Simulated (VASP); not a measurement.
A run of VASP 6.6.1:

File INCAR:

```
  PREC = Accurate
  ENCUT = 520
  EDIFF = 1E-6
  ISMEAR = 0
  SIGMA = 0.2
  LREAL = F
  LASPH = T
  NELM = 80
  ALGO = Fast
  ISIF = 2
  LWAVE = F
  LCHARG = F
  GGA = PE
  NBANDS = 25
```

Contents of KPOINTS:

```
Automatic mesh
0
Gamma
  8 4 4
```

POSCAR

```
Al2Ni
1.0
    2.7586878215     -0.0002344821      0.0005862002
    0.0030705111      4.9810865878     -0.0130932516
    0.0002430655     -0.0151238177      6.0888094037
Al Ni
4 2
Direct
    1.0001411770      0.3258635226      0.6936270902
    0.5003426694      0.8258266928      0.6936302287
    0.4998795916      0.1741745104      0.3063728454
    0.9996552488      0.6741509982      0.3063737988
    1.0000682715     -0.0000167741     -0.0000028041
    0.4999130417      0.5000010503     -0.0000011589
```

Potentials or basis: VASP PAW PBE potentials, release 64 (Al, Ni).

The run is started by

```sh
$ cat potpaw_PBE.64/Al/POTCAR potpaw_PBE.64/Ni/POTCAR > POTCAR
$ mpirun -np 1 vasp_std > vasp.out
```

Hardware: 1 thread of Intel(R) Xeon(R) Platinum 8488C (Sapphire Rapids), on a shared host.

**Question.** Estimate the wall time of this run.

**Answer.** It took 3 min on 1 thread of Intel(R) Xeon(R) Platinum 8488C (Sapphire Rapids), on a shared host, peak memory 0.28 GiB. Counts: scf iterations 18, k points 68.
